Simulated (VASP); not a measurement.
Write the native input for VASP 6.6.1 that does the following.

```
Task                   : single point
Functional             : PBE
Dispersion             : D3(BJ)
Potentials or basis    : VASP PAW PBE potentials, release 64 (Sb)
Cutoff                 : 520 eV
k mesh                 : 9 × 9 × 1
Occupations            : gaussian, width 0.05 eV
Spin                   : no spin polarisation
Dipole correction      : yes
Further INCAR settings : ALGO = Normal; EDIFF = 1e-06; NBANDS = 18
```

The structure of Sb lies in POSCAR:

```
Sb
1.0
    4.0686848921      0.0000000000      0.0000000000
   -2.0343424461      3.5235844766      0.0000000000
    0.0000000000      0.0000000000     20.8000277116
Sb
4
Direct
    0.3333333333      0.6666666667      0.2956733491
    0.6666666667      0.3333333333      0.2163458656
    0.6666666667      1.2222222222      0.5600967399
    0.3333333333      1.5555555556      0.4807692564
```

One way to write it, as run:

INCAR

```
  PREC = Accurate
  ENCUT = 520
  EDIFF = 1E-6
  ISMEAR = 0
  SIGMA = 0.05
  LREAL = F
  LASPH = T
  NELM = 100
  ALGO = Normal
  ISIF = 2
  LWAVE = F
  LCHARG = F
  LDIPOL = T
  IDIPOL = 3
  DIPOL = 0.5 0.5 0.388
  GGA = PE
  IVDW = 12
  NBANDS = 18
```

KPOINTS

```
regular mesh
0
Gamma
  9 9 1
```

Potentials or basis: VASP PAW PBE potentials, release 64 (Sb).

The run is started by

```console
$ cat potpaw_PBE.64/Sb/POTCAR > POTCAR
$ mpirun -np 1 vasp_std > vasp.out
```

It gave:

```yaml
Largest_force: 0.108 eV/Å
Band_gap_on_the_k_mesh: 0.86 eV, indirect (least direct gap 1.31 eV)
Dispersion_energy_per_atom: -0.290 eV
```

Caveat: spin-orbit coupling is left out, which moves the levels of the heavy elements.

Wall time 3.4 min on 1 thread of Intel(R) Xeon(R) Platinum 8375C CPU @ 2.90GHz (Ice Lake), with other jobs on the host, peak memory 0.43 GiB.
